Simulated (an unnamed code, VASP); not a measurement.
## GaN in VASP and in the unnamed code

```xyz
2
Lattice="0.0000 2.2491 2.2491 2.2491 0.0000 2.2491 2.2491 2.2491 0.0000" Properties=species:S:1:pos:R:3 pbc="T T T"
Ga    0.0000    0.0000    0.0000
N     3.3736    3.3736    3.3736
```

Alike in both runs: functional r2SCAN; k mesh 10 × 10 × 10; occupations gaussian, width 0.02 eV; no spin polarisation.

The unnamed code relaxed the structure, and its values are those at the end. VASP's run is a single point on that final structure, the one shown.

```csv
,VASP,unnamed code
version,VASP 6.6.1,unnamed code
potentials or method,"VASP PAW PBE potentials, release 64 (Ga_d, N_h)","scalar-relativistic, plane waves, PAW"
plane-wave cutoff (eV),1460,500
valence electrons in the cell,18,18
```

|  | VASP | unnamed code | unnamed code less VASP |
| --- | --- | --- | --- |
| gap on the k mesh at the Fermi level (eV) | 2.16 | 2.17 | +0.009 |
| least direct gap on the mesh (eV) | 2.16 | 2.17 | +0.009 |
| pressure (GPa) | 1.1 | 0.0 | -1.12 |

VASP's potentials were made for PBE, not for r2SCAN.

Time and hardware:

- unnamed code: 7.5 s of wall time on 1 thread of an Arm Neoverse V2, started by `dft run input.yaml --threads 1 --pin off --max-ram 3072MiB --backend cpu --events-out ev --progress --plain --runs-dir out`.

Each run was timed once on a host shared with other jobs, which can slow it. The unnamed code's time covers its whole relaxation, of 2 steps. The unnamed code was a development build.
